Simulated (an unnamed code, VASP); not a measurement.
## Two plane-wave programs on KI

```
K I
1.0
     4.29462    0.00000    0.00000
     0.00000    4.29462    0.00000
     0.00000    0.00000    4.29462
K I
1 1
Direct
  0.00000 0.00000 0.00000
  0.50000 0.50000 0.50000
```

Alike in both runs: functional r2SCAN; k mesh 6 × 6 × 6; occupations gaussian, width 0.02 eV; no spin polarisation.

The unnamed code relaxed the structure, and its values are those at the end. VASP's run is a single point on that final structure, the one shown.

```csv
,VASP,unnamed code
version,VASP 6.6.1,unnamed code
potentials or method,"VASP PAW PBE potentials, release 64 (K_sv, I), cutoff 520 eV","scalar-relativistic, plane waves, PAW"
valence electrons in the cell,16,26
```

The unnamed code gave:

```
gap on the k mesh at the Fermi level (eV) : 4.04
least direct gap on the mesh (eV)         : 4.40
pressure (GPa)                            : 0.0
```

Q: What did VASP give for the same quantities?

A: gap on the k mesh at the Fermi level (eV): 4.03; least direct gap on the mesh (eV): 4.40; pressure (GPa): 0.0.

VASP's potentials were made for PBE, not for r2SCAN. VASP's potentials hold 16 valence electrons a cell and the unnamed code's 26, so a difference there can come from the potentials and not from the codes.

Spin-orbit coupling is off throughout.

How long it took:

- unnamed code: 5.8 s of wall time on 1 thread of an Intel Xeon Platinum 8488C (Sapphire Rapids), started by `dft run input.yaml --threads 1 --pin off --max-ram 2560MiB --backend cpu --events-out ev --progress --plain --runs-dir out`.

Each run was timed once on a shared host, so it is rough. The unnamed code's time covers its whole relaxation, of 2 steps. The unnamed code was a development build. These times show the scale of the cost.
